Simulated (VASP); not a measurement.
Set up this calculation in VASP 6.6.1, as the native input.

```
Task                   : single point
Functional             : LDA
Potentials or basis    : VASP PAW LDA potentials, release 64 (Pt, Rb_sv)
Cutoff                 : 520 eV
k mesh                 : 4 × 4 × 4
Occupations            : methfessel-paxton, width 0.1 eV
Spin                   : non-collinear spin, zero start, spin-orbit coupling
Starting moments       : [[0.0, 0.0, 0.0], [0.0, 0.0, 0.0], [0.0, 0.0, 0.0], [0.0, 0.0, 0.0]] μB
Dipole correction      : no
Further INCAR settings : ALGO = Fast; EDIFF = 1e-06; NBANDS = 51
```

The structure of Rb3Pt lies in POSCAR:

```
Rb3Pt
1.0
    5.4987900000      0.0000000000      0.0000000000
    0.0000000000      5.4987900000      0.0000000000
    0.0000000000      0.0000000000      5.4987900000
Pt Rb
1 3
Direct
    0.5000000000      0.5000000000      0.5000000000
    0.5000000000      0.0000000000      0.0000000000
    0.0000000000      0.5000000000      0.0000000000
    0.0000000000      0.0000000000      0.5000000000
```

The input as run:

INCAR

```
SYSTEM = Rb3Pt
PREC = Accurate
ENCUT = 520
EDIFF = 1E-6
ISMEAR = 1
SIGMA = 0.1
LREAL = .FALSE.
LASPH = .TRUE.
NELM = 150
ALGO = Fast
ISIF = 2
LWAVE = .FALSE.
LCHARG = .FALSE.
MAGMOM = 0 0 0 0 0 0 0 0 0 0 0 0
LORBIT = 11
LSORBIT = .TRUE.
GGA_COMPAT = .FALSE.
LORBMOM = .TRUE.
LMAXMIX = 4
NBANDS = 51
```

KPOINTS

```
regular mesh
0
G
  4 4 4
  0 0 0
```

Potentials or basis: VASP PAW LDA potentials, release 64 (Pt, Rb_sv).

Launch:

```sh
$ cat potpaw_LDA.64/Pt/POTCAR potpaw_LDA.64/Rb_sv/POTCAR > POTCAR
$ mpirun -np 1 vasp_ncl > vasp.out
```

It gave:

```yaml
Pressure: -2.1 GPa
Net_moment: 0.00 μB per cell
Valence_electrons_inside_the_program's_atomic_spheres: Pt 9.00; Rb 7.29
```

It took 8.7 min on 1 thread of Intel Xeon 8481C, with other jobs on the host, peak memory 0.47 GiB.
